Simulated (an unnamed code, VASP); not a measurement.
## One calculation of MoS2, two programs

```
Mo S
1.0
     3.14935    0.00000    0.00000
    -1.57468    2.72742    0.00000
     0.00000    0.00000   12.27212
Mo S
2 4
Direct
  0.33333 0.66667 0.25000
  0.66667 0.33333 0.75000
  0.33333 0.66667 0.62049
  0.66667 0.33333 0.12049
  0.33333 0.66667 0.87951
  0.66667 0.33333 0.37951
```

Change from the starting cell: strain +0.000 along x and y, +0.015 along z, atoms carried along.

Alike in both runs: task single point; functional PBE; dispersion D3(BJ); k mesh 12 × 12 × 4; occupations gaussian, width 0.05 eV; no spin polarisation.

|  | VASP | unnamed code |
| --- | --- | --- |
| version | VASP 6.6.1 | unnamed code |
| potentials or method | VASP PAW PBE potentials, release 64 (Mo_sv, S) | scalar-relativistic, plane waves, PAW |
| plane-wave cutoff (eV) | 520 | 420 |
| valence electrons in the cell | 52 | 52 |

|  | VASP | unnamed code | unnamed code less VASP |
| --- | --- | --- | --- |
| gap on the k mesh at the Fermi level (eV) | 0.87 | 0.85 | -0.015 |
| least direct gap on the mesh (eV) | 1.74 | 1.74 | -0.004 |
| pressure (GPa) | -2.6 | -2.4 | +0.14 |
| traceless stress, the component that is largest in VASP (GPa) | -2.07 | -2.03 | +0.039 |
| rms of the force components (eV/Å) | 0.199 | 0.193 | -0.0055 |

Atom by atom the forces differ by 0.006 eV/Å (rms over components).

Run times:

|  | VASP | unnamed code |
| --- | --- | --- |
| wall time | not given | 5.2 s |
| run on | 1 core | 2 threads |
| processor | Intel Xeon Platinum 8259CL (Skylake/Cascade Lake) | Intel Xeon at 2.7 GHz |
| launch command | `mpirun -np 1 vasp_std > vasp.out` | `dft run input.yaml --threads 2 --pin off --max-ram 5120MiB --backend cpu --events-out ev --progress --plain --runs-dir out` |

Each run was timed once on a host shared with other jobs, which can slow it. A run may also have computed things that aren't shown. The unnamed code was a development build. These times show the scale of the cost.
